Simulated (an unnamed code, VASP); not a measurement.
## Si3F: VASP beside the unnamed code

```
Si F
1.0
     0.00000    2.84965    2.84965
     2.84965    0.00000    2.84965
     2.84965    2.84965    0.00000
Si F
3 1
Direct
  0.50000 0.50000 0.50000
  0.75000 0.75000 0.75000
  0.25000 0.25000 0.25000
  0.00000 0.00000 0.00000
```

Change from the starting cell: species swapped into the LaH3 type (Fm-3m, No. 225).

Alike in both runs: task single point; functional PBE; k mesh 6 × 6 × 6; occupations gaussian, width 0.1 eV; no spin polarisation.

```csv
,VASP,unnamed code
version,VASP 6.6.1,unnamed code
potentials or method,"VASP PAW PBE potentials, release 64 (Si, F)","scalar-relativistic, plane waves, PAW"
plane-wave cutoff (eV),520,420
valence electrons in the cell,19,19
```

```tsv
	VASP	unnamed code	unnamed code less VASP
gap on the k mesh at the Fermi level (eV)	none	none	-
pressure (GPa)	19.5	19.7	+0.20
```

A gap of «none» marks a metal or a gap that the smearing closes.

Cost of the runs:

|  | VASP | unnamed code |
| --- | --- | --- |
| wall time | not given | 0.9 s |
| run on | 1 core | 1 thread |
| processor | Intel Xeon 6975P-C (Granite Rapids) | Arm Neoverse V1 |
| launch command | `mpirun -np 1 vasp_std > vasp.out` | `dft run input.yaml --threads 1 --pin off --max-ram 2560MiB --backend cpu --events-out ev --progress --plain --runs-dir out` |

Each run was timed once on a shared host, so it is rough. A time includes anything else that the run computed. The unnamed code was a development build. These times show the scale of the cost.
